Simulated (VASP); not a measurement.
Wanted: the native input for a VASP 6.6.1 run.

```yaml
Task: single point
Functional: PBEsol
Potentials_or_basis: VASP PAW PBE potentials, release 64 (Al, N, Ga_d)
Cutoff: 600 eV
k_mesh: 2 × 2 × 2
Occupations: gaussian, width 0.01 eV
Spin: no spin polarisation
Dipole_correction: no
Further_INCAR_settings: ALGO = Normal; EDIFF = 1e-06; NBANDS = 21
```

The structure of AlGaN2 lies in POSCAR:

```
AlGaN2
1.0
    2.9225650159      0.0000000000      0.0000000000
    0.0000000000      2.9225650159      0.0000000000
    0.0000000000      0.0000000000      4.1372293906
Al N Ga
1 2 1
Direct
    0.0000000000      0.0000000000      0.0000000000
    0.0000000000      0.0000000000      0.5000000000
    0.5000000000      0.5000000000      0.0000000000
    0.5000000000      0.5000000000      0.5000000000
```

These files were run (other wordings do the same):

INCAR

```
SYSTEM = AlGaN2
PREC = Accurate ; ENCUT = 600
EDIFF = 1E-6 ; ISMEAR = 0
SIGMA = 0.01 ; LREAL = .False.
LASPH = .True. ; NELM = 120
ALGO = Normal ; ISIF = 2
LWAVE = .False. ; LCHARG = .False.
GGA = PS ; NBANDS = 21
GGA_COMPAT = .False.
```

KPOINTS

```
regular mesh
0
Gamma
  2 2 2
  0 0 0
```

Potentials or basis: VASP PAW PBE potentials, release 64 (Al, N, Ga_d).

Command:

```console
$ cat potpaw_PBE.64/Al/POTCAR potpaw_PBE.64/N/POTCAR potpaw_PBE.64/Ga_d/POTCAR > POTCAR
$ mpirun -np 1 vasp_std > vasp.out
```

Results of the run:

```json
{"Pressure": "2.1 GPa", "Band gap on the k mesh": "0.78 eV (least direct gap 1.99 eV)"}
```

Caveat: the k points lie up to 1.07 Å⁻¹ apart, too coarse for converged energies, forces and pressures; semilocal functionals underestimate gaps, and a narrow one can read as zero; the PAW data sets were made with another functional, which shifts forces and pressure a little.

Wall time 14 s on 1 thread of Intel Xeon 8259CL, on a shared host, peak memory 0.15 GiB.
